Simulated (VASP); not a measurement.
Input of a VASP 6.6.1 run:

Contents of INCAR:

```
ALGO = Normal
EDIFF = 1E-6
EDIFFG = -0.005
ENCUT = 600
GGA = PS
IBRION = 2
ISIF = 3
ISMEAR = -1
LASPH = True
LCHARG = False
LREAL = False
LWAVE = False
NELM = 60
NSW = 60
PREC = Accurate
PSTRESS = -4.6000000000000005
SIGMA = 0.05
```

The input KPOINTS:

```
k-points
0
Gamma
  14 14 14
```

POSCAR

```
Sc
1.0
   -2.8143998402      2.8143998402      1.5479199121
    2.8143998402     -2.8143998402      1.5479199121
    2.8143998402      2.8143998402     -1.5479199121
Sc
2
Direct
   -0.3750000000     -0.1250000000     -0.2500000000
    0.3750000000      0.1250000000      0.2500000000
```

Potentials or basis: VASP PAW PBE potentials, release 64 (Sc_sv).

Launch:

```console
$ cat potpaw_PBE.64/Sc_sv/POTCAR > POTCAR
$ mpirun -np 1 vasp_std > vasp.out
```

Task: What does it give for the relaxed volume?

Result: 23.83 Å³/atom.

Task: Predict the relaxed cell.

Result: a = 4.223 Å, b = 4.223 Å, c = 4.223 Å, α = 97.65°, β = 97.65°, γ = 137.20°.

Task: What does it give for the band gap on the k mesh?

Result: Zero (bands 11 and 12 overlap by 0.90 eV).

The path:
| step | energy change (eV) | largest force (eV/Å) | pressure (GPa) | volume (Å³) |
| --- | --- | --- | --- | --- |
| 1 | 0.0000 | 0.0000 | -1.69 | 49.04 |
| 2 | -0.0091 | 0.0000 | -0.44 | 47.72 |
| 3 | -0.0091 | 0.0000 | -0.46 | 47.70 |
| 4 | -0.0094 | 0.0000 | -0.47 | 47.69 |
| 5 | -0.0094 | 0.0000 | -0.48 | 47.68 |
| 6 | -0.0094 | 0.0000 | -0.48 | 47.67 |
| 7 | -0.0094 | 0.0000 | -0.48 | 47.68 |
| 8 | -0.0094 | 0.0000 | -0.48 | 47.68 |
| 9 | -0.0095 | 0.0000 | -0.48 | 47.65 |

Caveat: the cell is relaxed towards a set pressure, so the run minimises the enthalpy, not the energy; the PAW data sets were made with another functional, which shifts forces and pressure a little.

A run of the PBEsol cell relaxation behind this (2 atoms in its input) took 12 min of wall time on one MPI rank of Intel Xeon 8481C. The host was shared, so the time is rough.
